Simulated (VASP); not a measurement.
## ZrAs3: single point with PBE

ZrAs3:

```
Zr As
1.0
     0.00000    3.38796    3.38796
     3.38796    0.00000    3.38796
     3.38796    3.38796    0.00000
Zr As
1 3
Direct
  0.50000 0.50000 0.50000
  0.25000 0.25000 0.25000
  0.75000 0.75000 0.75000
  0.00000 0.00000 0.00000
```

```yaml
Program: VASP 6.6.1
Task: single point
Functional: PBE
Potentials_or_basis: VASP PAW PBE potentials, release 64 (Zr_sv, As)
Cutoff: 500 eV
k_mesh: 12 × 12 × 12
Occupations: gaussian, width 0.1 eV
Spin: no spin polarisation
```

* Pressure: 0.1 GPa
* Band gap on the k mesh: zero (an odd number of electrons rules out a gap without spin polarisation)

Levels at points of the mesh, in eV from the Fermi level:
```
           k point  band 11  band 12  band 13  band 14  band 15  band 16  band 17  band 18
(0.00, 0.00, 0.00)    -2.84    -2.84    -2.84    -0.14    -0.14     1.23     1.23     1.23
(0.50, 0.00, 0.00)    -2.12    -2.12    -0.54    -0.54     0.21     1.91     2.86     2.86
(0.50, 0.50, 0.00)    -0.89    -0.89     0.27     0.79     1.12     1.84     2.43     2.54
```

Wall time 100 s on 1 thread of Intel(R) Xeon(R) Processor (Emerald Rapids) (shared host), peak memory 0.27 GiB.

Caveat: an odd number of electrons without spin polarisation forces a metal; a magnetic or distorted state may lie lower.
